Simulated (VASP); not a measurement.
Here is a VASP 6.6.1 calculation.

The input INCAR:

```
PREC = Accurate
ENCUT = 520
EDIFF = 1E-6
ISMEAR = -1
SIGMA = 0.08
LREAL = False
LASPH = True
NELM = 60
ALGO = Normal
ISIF = 2
LWAVE = False
LCHARG = False
LDIPOL = True
IDIPOL = 3
DIPOL = 0.5 0.5 0.500
GGA = CA
EFIELD = -0.5
NBANDS = 10
```

File KPOINTS:

```
Automatic mesh
0
Gamma
  8 8 1
```

Contents of POSCAR:

```
K
1.0
    4.3720284699      0.0000000000      0.0000000000
   -1.4573428233      4.1219879715      0.0000000000
    0.0000000000      0.0000000000     20.0000000000
K
1
Direct
    0.0000000000      0.0000000000      0.5000000000
```

Potentials or basis: VASP PAW LDA potentials, release 64 (K_sv).

Launch:

```console
$ cat potpaw_LDA.64/K_sv/POTCAR > POTCAR
$ mpirun -np 1 vasp_std > vasp.out
```

Task: Estimate the band gap on the k mesh.

Result: Zero (an odd number of electrons rules out a gap without spin polarisation).

The LDA single point behind this took 2.7 min of wall time on one MPI rank of Intel Xeon 8259CL. The host was shared with other jobs.
